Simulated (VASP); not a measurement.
Set up this calculation in VASP 6.6.1, as the native input.

- Task: single point
- Functional: HF
- Potentials or basis: VASP PAW PBE potentials, release 64 (B, As)
- Cutoff: 420 eV
- k mesh: 4 × 4 × 4
- Occupations: gaussian, width 0.05 eV
- Spin: no spin polarisation
- Dipole correction: no
- Grid for exact exchange (PRECFOCK): Normal
- Further INCAR settings: ALGO = Normal; EDIFF = 1e-06; NBANDS = 11
- Share of exact exchange: 1

Crystal: BAs.

```
B As
1.0
     0.00000    2.38850    2.38850
     2.38850    0.00000    2.38850
     2.38850    2.38850    0.00000
B As
1 1
Direct
  0.00000 0.00000 0.00000
  0.75000 0.75000 0.75000
```

One way to write it, as run:

POSCAR

```
BAs
1.0
    0.0000000000      2.3885011289      2.3885011289
    2.3885011289      0.0000000000      2.3885011289
    2.3885011289      2.3885011289      0.0000000000
B As
1 1
Direct
    0.0000000000      0.0000000000      0.0000000000
    0.7500000000      0.7500000000      0.7500000000
```

INCAR.step1

```
SYSTEM = BAs
PREC = Accurate
ENCUT = 420
EDIFF = 1E-5
ISMEAR = 0
SIGMA = 0.05
LREAL = .False.
LASPH = .True.
NELM = 120
ALGO = Normal
ISIF = 2
LWAVE = .True.
NBANDS = 11
GGA = PE
GGA_COMPAT = .False.
```

INCAR.step2

```
SYSTEM = BAs
PREC = Accurate
ENCUT = 420
EDIFF = 1E-6
ISMEAR = 0
SIGMA = 0.05
LREAL = .False.
LASPH = .True.
NELM = 120
ALGO = Normal
ISIF = 2
LWAVE = .False.
LCHARG = .True.
GGA = PE
LHFCALC = .True.
AEXX = 1.0
ALDAC = 0.0
AGGAC = 0.0
PRECFOCK = Normal
LELF = .True.
LVHAR = .True.
NBANDS = 11
ISTART = 1
GGA_COMPAT = .False.
```

KPOINTS

```
regular mesh
0
Gamma
  4 4 4
  0 0 0
```

Potentials or basis: VASP PAW PBE potentials, release 64 (B, As).

The run is started by

```bash
$ cat potpaw_PBE.64/B/POTCAR potpaw_PBE.64/As/POTCAR > POTCAR
$ cp INCAR.step1 INCAR
$ mpirun -np 1 vasp_std > vasp.out
$ cp INCAR.step2 INCAR
$ mpirun -np 1 vasp_std > vasp.out
```

Results of the run:

```json
{"Pressure": "2.5 GPa", "Band gap on the k mesh": "8.00 eV (least direct gap 10.48 eV)"}
```

Caveat: the k points lie up to 0.57 Å⁻¹ apart; the PAW data sets were made with another functional, which shifts forces and pressure a little.

Run time: 92 s on 1 thread of Intel Xeon 8481C, with other jobs on the host, peak memory 0.14 GiB.
